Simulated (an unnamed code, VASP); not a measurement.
## Two plane-wave programs on Bi2Te3

INCAR

```
SYSTEM = Bi2Te3
PREC = Accurate
ENCUT = 520
EDIFF = 1E-6
ISMEAR = 0
SIGMA = 0.05
LREAL = .False.
LASPH = .True.
NELM = 100
ALGO = Normal
ISIF = 2
LWAVE = .False.
LCHARG = .False.
LDIPOL = .True.
IDIPOL = 3
DIPOL = 0.5 0.5 0.500
GGA = PE
IBRION = 2
NSW = 80
EDIFFG = -0.02
KPAR = 4
```

KPOINTS

```
regular mesh
0
Gamma
  9 9 1
  0 0 0
```

File POSCAR:

```
Bi2Te3
1.0
    4.4465494044      0.0000000000      0.0000000000
   -2.2232747022      3.8508247434      0.0000000000
    0.0000000000      0.0000000000     33.2696627591
Te Bi
6 4
Direct
    0.0000000000      0.0000000000      0.2254305989
    0.6666666667      0.3333333333      0.3388488144
    0.3333333333      0.6666666667      0.4522670299
    0.6666666667      0.3333333333      0.5477329701
    0.3333333333      0.6666666667      0.6611511856
    0.0000000000      0.0000000000      0.7745694011
    0.3333333333      0.6666666667      0.2770882992
    0.0000000000      0.0000000000      0.4006093295
    0.0000000000      0.0000000000      0.5993906705
    0.6666666667      0.3333333333      0.7229117008
```

Input for the unnamed code:

```yaml
crystal:
  lattice:
    - [4.4465494044, 0.0, 0.0]
    - [-2.2232747022, 3.8508247434, 0.0]
    - [0.0, 0.0, 33.2696627591]
  atoms:
    - { symbol: Te, position: [0.0, 0.0, 0.2254305989] }
    - { symbol: Bi, position: [0.3333333333, 0.6666666667, 0.2770882992] }
    - { symbol: Te, position: [0.6666666667, 0.3333333333, 0.3388488144] }
    - { symbol: Bi, position: [0.0, 0.0, 0.4006093295] }
    - { symbol: Te, position: [0.3333333333, 0.6666666667, 0.4522670299] }
    - { symbol: Te, position: [0.6666666667, 0.3333333333, 0.5477329701] }
    - { symbol: Bi, position: [0.0, 0.0, 0.5993906705] }
    - { symbol: Te, position: [0.3333333333, 0.6666666667, 0.6611511856] }
    - { symbol: Bi, position: [0.6666666667, 0.3333333333, 0.7229117008] }
    - { symbol: Te, position: [0.0, 0.0, 0.7745694011] }
basis:
  ecutwfc: 420
kpoints:
  mp_grid: { grid: [9, 9, 1] }
hamiltonian:
  xc: pbe
scf:
  occupations: { method: gaussian, width: 0.05 }
output:
  forces: true
  eigenvalues: true
relax:
  adjacent_minimum: "off"
  f_tol: 0.02
  max_steps: 60
efield:
  axis: 3
  dipole_correction: true
  ramp_width: 0.04
```

Alike in both runs: task relaxation of the atoms; functional PBE; k mesh 9 × 9 × 1; occupations gaussian, width 0.05 eV; no spin polarisation.

```csv
,VASP,unnamed code
version,VASP 6.6.1,unnamed code
potentials or method,"VASP PAW PBE potentials, release 64 (Te, Bi_d)","scalar-relativistic, plane waves, PAW"
plane-wave cutoff (eV),520,420
valence electrons in the cell,96,156
```

|  | VASP | unnamed code | unnamed code less VASP |
| --- | --- | --- | --- |
| gap on the k mesh at the Fermi level, each at its own relaxed structure (eV) | 0.69 | 0.69 | -0.001 |

VASP's potentials hold 96 valence electrons a cell and the unnamed code's 156, so a difference there can come from the potentials and not from the codes.

Neither program's run includes spin-orbit coupling.

Run times:

|  | unnamed code | VASP |
| --- | --- | --- |
| wall time | 128 s | not given |
| run on | 1 thread | 4 cores (one MPI rank each) |
| processor | Intel Xeon 6975P-C (Granite Rapids) | Intel Xeon Platinum 8488C (Sapphire Rapids) |
| launch command | `dft run input.yaml --threads 1 --pin off --max-ram 2560MiB --backend cpu --events-out ev --progress --plain --runs-dir out` | `mpirun -np 4 vasp_std > vasp.out` |

Each run was timed once on a host shared with other jobs, which can slow it. The unnamed code's time covers its whole relaxation, of 3 steps. The unnamed code was a development build.
